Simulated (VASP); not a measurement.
# BaZrO3 (Pm-3m) in VASP: single point with PBE

Aim: the single point of BaZrO3 with PBE.

All numbers are computed with VASP 6.6.1; they aren't measurements. Logs are shortened: lines on timing, memory, paths and dates and some standing lists are left out, and cuts for length are marked.

**1. The cell of the first run**

Symmetry: Pm-3m, No. 221, cubic system. The conventional cell has a = 4.227 Å, b = 4.227 Å, c = 4.227 Å, α = 90.00°, β = 90.00°, γ = 90.00°. Ba (site symmetry m-3m) has 12 O at 2.99 Å and 8 Zr at 3.66 Å within 3.9 Å. Zr (site symmetry m-3m) has 6 O at 2.11 Å within 2.8 Å. Within 2.8 Å of O (site symmetry 4/mmm) lie 2 Zr at 2.11 Å.

**2. Single point, PBE**

Contents of INCAR:

```
SYSTEM = BaZrO3
PREC     = Accurate       ! precision mode
ENCUT    = 600            ! plane-wave cutoff, eV
EDIFF    = 1E-6           ! SCF threshold, eV
ISMEAR   = 0              ! smearing method
SIGMA    = 0.02           ! smearing width, eV
LREAL    = .False.        ! projectors in reciprocal space
LASPH    = .True.         ! aspherical terms in the spheres
NELM     = 120            ! most SCF steps
ALGO     = Normal         ! electronic algorithm
ISIF     = 2              ! what is computed and relaxed
LWAVE    = .False.        ! write WAVECAR
LCHARG   = .False.        ! write CHGCAR
GGA      = PE             ! functional
NBANDS   = 28             ! bands
GGA_COMPAT= .False.
```

Contents of KPOINTS:

```
regular mesh
0
Gamma
  6 6 6
  0 0 0
```

Contents of POSCAR:

```
BaZrO3
1.0
    4.2272125068      0.0000000000      0.0000000000
    0.0000000000      4.2272125068      0.0000000000
    0.0000000000      0.0000000000      4.2272125068
Ba Zr O
1 1 3
Direct
    0.0000000000      0.0000000000      0.0000000000
    0.5000000000      0.5000000000      0.5000000000
    0.5000000000      0.5000000000      0.0000000000
    0.0000000000      0.5000000000      0.5000000000
    0.5000000000      0.0000000000      0.5000000000
```

Potentials or basis: VASP PAW PBE potentials, release 64 (Ba_sv, Zr_sv, O).

Launch:

```bash
$ cat potpaw_PBE.64/Ba_sv/POTCAR potpaw_PBE.64/Zr_sv/POTCAR potpaw_PBE.64/O/POTCAR > POTCAR
$ mpirun -np 1 vasp_std > vasp.out
```

OUTCAR:

```text
SYSTEM = BaZrO3
   PREC = Accurate
   ENCUT = 600
   EDIFF = 1E-6
   ISMEAR = 0
   LREAL = .False.
   LASPH = .True.
   NELM = 120
   ISIF = 2
   GGA = PE

 ion  position               nearest neighbor table
   1  0.000  0.000  0.000-   3 2.99   4 2.99   5 2.99   4 2.99   5 2.99   3 2.99   4 2.99   4 2.99
                             3 2.99   5 2.99   5 2.99   3 2.99   2 3.66   2 3.66   2 3.66   2 3.66
   2  0.500  0.500  0.500-   3 2.11   4 2.11   5 2.11   3 2.11   5 2.11   4 2.11   1 3.66   1 3.66
                             1 3.66   1 3.66   1 3.66   1 3.66   1 3.66   1 3.66
   3  0.500  0.500  0.000-   2 2.11   2 2.11   1 2.99   1 2.99   1 2.99   1 2.99
   4  0.000  0.500  0.500-   2 2.11   2 2.11   1 2.99   1 2.99   1 2.99   1 2.99
   5  0.500  0.000  0.500-   2 2.11   2 2.11   1 2.99   1 2.99   1 2.99   1 2.99

  LATTYP: Found a simple cubic cell.
 ALAT       =     4.2272125068

  Lattice vectors:

 A1 = (   4.2272125068,   0.0000000000,   0.0000000000)
 A2 = (   0.0000000000,   4.2272125068,   0.0000000000)
 A3 = (   0.0000000000,   0.0000000000,   4.2272125068)

Analysis of symmetry for initial positions (statically):
=====================================================================
 Subroutine PRICEL returns:
 Original cell was already a primitive cell.

 Routine SETGRP: Setting up the symmetry group for a
 simple cubic supercell.

 Subroutine GETGRP returns: Found 48 space group operations
 (whereof 48 operations were pure point group operations)
 out of a pool of 48 trial point group operations.

The static configuration has the point symmetry O_h .

Analysis of symmetry for dynamics (positions and initial velocities):
=====================================================================
 Subroutine PRICEL returns:
 Original cell was already a primitive cell.

 Routine SETGRP: Setting up the symmetry group for a
 simple cubic supercell.

 Subroutine GETGRP returns: Found 48 space group operations
 (whereof 48 operations were pure point group operations)
 out of a pool of 48 trial point group operations.

The dynamic configuration has the point symmetry O_h .

 Subroutine INISYM returns: Found 48 space group operations
 (whereof 48 operations are pure point group operations),
 and found     1 'primitive' translations

----------------------------------------------------------------------------------------

                                     Primitive cell

  volume of cell :      75.5374

  direct lattice vectors                    reciprocal lattice vectors
     4.227212507  0.000000000  0.000000000     0.236562510  0.000000000  0.000000000
     0.000000000  4.227212507  0.000000000     0.000000000  0.236562510  0.000000000
     0.000000000  0.000000000  4.227212507     0.000000000  0.000000000  0.236562510

  length of vectors
     4.227212507  4.227212507  4.227212507     0.236562510  0.236562510  0.236562510

  position of ions in fractional coordinates (direct lattice)
     0.000000000  0.000000000  0.000000000
     0.500000000  0.500000000  0.500000000
     0.500000000  0.500000000  0.000000000
     0.000000000  0.500000000  0.500000000
     0.500000000  0.000000000  0.500000000

  ion indices of the primitive-cell ions
   primitive index   ion index
                 1           1
                 2           2
                 3           3
                 4           4
                 5           5

----------------------------------------------------------------------------------------

 KPOINTS: regular mesh

Automatic generation of k-mesh.
 Grid dimensions read from file:
 generate k-points for:    6    6    6

 Generating k-lattice:

  Cartesian coordinates                     Fractional coordinates (reciprocal lattice)
     0.039427085  0.000000000  0.000000000     0.166666667  0.000000000  0.000000000
     0.000000000  0.039427085  0.000000000     0.000000000  0.166666667  0.000000000
     0.000000000  0.000000000  0.039427085     0.000000000  0.000000000  0.166666667

  Length of vectors
     0.039427085  0.039427085  0.039427085

  Shift w.r.t. Gamma in fractional coordinates (k-lattice)
     0.000000000  0.000000000  0.000000000

 Subroutine IBZKPT returns following result:
 ===========================================

 Found     20 irreducible k-points:

 Following reciprocal coordinates:
            Coordinates               Weight
  0.000000  0.000000  0.000000      1.000000
  0.166667  0.000000  0.000000      6.000000
  0.333333  0.000000  0.000000      6.000000
  0.500000  0.000000  0.000000      3.000000
  0.166667  0.166667  0.000000     12.000000
  0.333333  0.166667  0.000000     24.000000
[... 12 lines left out ...]
  0.500000  0.500000  0.333333      6.000000
  0.500000  0.500000  0.500000      1.000000
   k-points           NKPTS =     20   k-points in BZ     NKDIM =     20   number of bands    NBANDS=     28
   number of dos      NEDOS =    301   number of ions     NIONS =      5
   total plane-waves  NPLWV =  46656
   dimension x,y,z NGX =    36 NGY =   36 NGZ =   36
   dimension x,y,z NGXF=    72 NGYF=   72 NGZF=   72
   ions per type =               1   1   3
   NGX,Y,Z   is equivalent  to a cutoff of  14.16, 14.16, 14.16 a.u.
   NGXF,Y,Z  is equivalent  to a cutoff of  28.32, 28.32, 28.32 a.u.
 SYSTEM =  BaZrO3
   PREC   = accura    normal or accurate (medium, high low for compatibility)
   ISTART =      0    job   : 0-new  1-cont  2-samecut
   ICHARG =      2    charge: 1-file 2-atom 10-const
   ISPIN  =      1    spin polarized calculation?
   LNONCOLLINEAR =      F non collinear calculations
   LSORBIT =      F    spin-orbit coupling
   LASPH  =      T    aspherical Exc in radial PAW
   ENCUT  =  600.0 eV  44.10 Ry    6.64 a.u.   8.44  8.44  8.44*2*pi/ulx,y,z
   NELM   =    120;   NELMIN=  2; NELMDL= -5     # of ELM steps
   EDIFF  = 0.1E-05   stopping-criterion for ELM
   LREAL  =      F    real-space projection
   EDIFFG = 0.1E-04   stopping-criterion for IOM
   NSW    =      0    number of steps for IOM
   IBRION =     -1    ionic relax: 0-MD 1-quasi-New 2-CG
   NFREE  =      0    steps in history (QN), initial steepest desc. (CG)
   ISIF   =      2    stress and relaxation
   ISYM   =      2    0-nonsym 1-usesym 2-fastsym
   POTIM  = 0.5000    time-step for ionic-motion
   TEBEG  =    0.0;   TEEND  =   0.0 temperature during run
   PSTRESS=    0.0 pullay stress
   NELECT =      40.0000    total number of electrons
   NUPDOWN=      -1.0000    fix difference up-down
   EMIN   =  10.00;   EMAX   =-10.00  energy-range for DOS
   EFERMI =   0.00;   METHOD = LEGACY
   ISMEAR =     0;   SIGMA  =   0.02  broadening in eV -4-tet -1-fermi 0-gaus
   EFERMI_NEDOS =   21; number of points for ismear=-14 and -15
   IALGO  =     38    algorithm
   IMIX   =      4    mixing-type and parameters
     AMIX     =   0.40;   BMIX     =  1.00
     AMIX_MAG =   1.60;   BMIX_MAG =  1.00
  volume/ion in A,a.u.               =      15.11       101.95
  Fermi-wavevector in a.u.,A,eV,Ry     =   1.324466  2.502877 23.867471  1.754210
  Thomas-Fermi vector in A             =   2.453998
   LORBIT       =      0    0 simple, 1 ext, 2 COOP (PROOUT), +10 PAW based schemes
   GGA     = PE    functional components
   LHFCALC =     F    Hartree Fock is set to
   AEXX    =    0.0000 exact exchange contribution
   IVDW    =     0    specifies the selected vdW correction
   LEPSILON=     F    determine dielectric tensor
   LRPA    =     F    only Hartree local field effects (RPA)
 non-spin polarized calculation
 Gauss-broadening in eV      SIGMA  =   0.02
  energy-cutoff  :      600.00
  volume of cell :       75.54
 maximum number of plane-waves:      2560
 NGX is ok and might be reduce to    36
   NGX = 17   NGY = 17   NGZ = 17

 number of electron      40.0000022 magnetization

 Free energy of the ion-electron system (eV)
  ---------------------------------------------------
  ext. energy  EPLUGINS =         0.00000000
  ---------------------------------------------------
  free energy    TOTEN  =       -41.73101569 eV

  energy without entropy =      -41.73101569  energy(sigma->0) =      -41.73101569

 E-fermi :   3.7982     XC(G=0): -10.6424

 val. band max:        3.6073431907   @ k =   0.5000   0.5000   0.5000
 cond. band min:       6.7405379142   @ k =   0.0000   0.0000   0.0000
 fundamental gap:      3.1331947234
 Fermi energy:         3.7981972882

 k-point     1 :       0.0000    0.0000    0.0000
  band No.  band energies     occupation
      1     -43.5717      2.00000
      2     -21.7869      2.00000
      3     -21.6991      2.00000
      4     -21.6991      2.00000
      5     -21.6991      2.00000
      6     -12.7192      2.00000
[... 20 lines left out ...]
     27      10.7869      0.00000
     28      10.7869      0.00000

 k-point     2 :       0.1667    0.0000    0.0000
  band No.  band energies     occupation
      1     -43.5710      2.00000
      2     -21.8704      2.00000
      3     -21.6976      2.00000
      4     -21.6976      2.00000
      5     -21.6585      2.00000
      6     -12.7189      2.00000
[... 20 lines left out ...]
     27      10.7874      0.00000
     28      11.6178      0.00000

 k-point     3 :       0.3333    0.0000    0.0000
  band No.  band energies     occupation
      1     -43.5696      2.00000
      2     -21.9937      2.00000
      3     -21.6946      2.00000
      4     -21.6946      2.00000
      5     -21.6170      2.00000
      6     -12.8078      2.00000
[... 20 lines left out ...]
     27      11.0938      0.00000
     28      11.1894      0.00000

 k-point     4 :       0.5000    0.0000    0.0000
  band No.  band energies     occupation
      1     -43.5688      2.00000
      2     -22.0490      2.00000
      3     -21.6931      2.00000
      4     -21.6931      2.00000
      5     -21.6006      2.00000
      6     -12.8605      2.00000
[... 454 lines left out ...]
     27      11.7146      0.00000
     28      12.3849      0.00000

 k-point    19 :       0.5000    0.5000    0.3333
  band No.  band energies     occupation
      1     -43.5639      2.00000
      2     -21.9070      2.00000
      3     -21.9070      2.00000
      4     -21.8526      2.00000
      5     -21.6810      2.00000
      6     -11.8369      2.00000
[... 20 lines left out ...]
     27      11.9691      0.00000
     28      12.7003      0.00000

 k-point    20 :       0.5000    0.5000    0.5000
  band No.  band energies     occupation
      1     -43.5632      2.00000
      2     -21.9050      2.00000
      3     -21.9050      2.00000
      4     -21.9050      2.00000
      5     -21.6729      2.00000
      6     -11.5784      2.00000
[... 20 lines left out ...]
     27      12.5844      0.00000
     28      12.5844      0.00000

------------------------ aborting loop because EDIFF is reached ----------------------------------------

  FORCE on cell =-STRESS in cart. coord.  units (eV):
  Direction    XX          YY          ZZ          XY          YZ          ZX
  --------------------------------------------------------------------------------------
  -------------------------------------------------------------------------------------
  Total        0.3711378      0.3711378      0.3711378      0.0000000     -0.0000000     -0.0000000
  in kB        7.8719717      7.8719717      7.8719717      0.0000000     -0.0000000     -0.0000000
  external PRESSURE =       7.8719717 kB  Pullay stress =       0.0000000 kB

 VOLUME and BASIS-vectors are now :
 -----------------------------------------------------------------------------
  energy-cutoff  :      600.00
  volume of cell :       75.54
      direct lattice vectors                 reciprocal lattice vectors
     4.227212507  0.000000000  0.000000000     0.236562510  0.000000000  0.000000000
     0.000000000  4.227212507  0.000000000     0.000000000  0.236562510  0.000000000
     0.000000000  0.000000000  4.227212507     0.000000000  0.000000000  0.236562510

 POSITION                                       TOTAL-FORCE (eV/Angst)
 -----------------------------------------------------------------------------------
      0.00000      0.00000      0.00000         0.000000      0.000000      0.000000
      2.11361      2.11361      2.11361         0.000000      0.000000      0.000000
      2.11361      2.11361      0.00000         0.000000      0.000000      0.000000
      0.00000      2.11361      2.11361         0.000000      0.000000      0.000000
      2.11361      0.00000      2.11361         0.000000      0.000000      0.000000
 -----------------------------------------------------------------------------------
    total drift:                                0.000000      0.000000      0.000000

  FREE ENERGIE OF THE ION-ELECTRON SYSTEM (eV)
  ---------------------------------------------------
  free  energy   TOTEN  =       -41.7310156911 eV

  energy  without entropy=      -41.7310156911  energy(sigma->0) =      -41.73101569
```

Wall time 36 s (1 thread of Intel Xeon (Emerald Rapids), shared host); peak memory 0.23 GiB.

What came out:

| Item | Value |
| --- | --- |
| Free energy | -41.7310 eV |
| Pressure | 0.8 GPa |
| Band gap on the k mesh | 3.13 eV (least direct gap 3.38 eV) |

Levels at points of the mesh, in eV from the valence-band top:
```csv
k point,band 17,band 18,band 19,band 20,band 21,band 22,band 23,band 24
"(0.00, 0.00, 0.00)",-0.95,-0.25,-0.25,-0.25,3.13,3.13,3.13,4.62
"(0.50, 0.00, 0.00)",-1.69,-1.61,-0.49,-0.49,3.55,5.54,5.54,6.34
"(0.50, 0.50, 0.00)",-0.93,-0.93,-0.85,-0.07,5.52,5.52,6.31,6.34
"(0.50, 0.50, 0.50)",-2.52,0.00,0.00,0.00,5.88,5.88,5.88,6.78
```

Caveat: spin-orbit coupling is left out, which moves the levels of the heavy elements. A k mesh can miss the band edges.
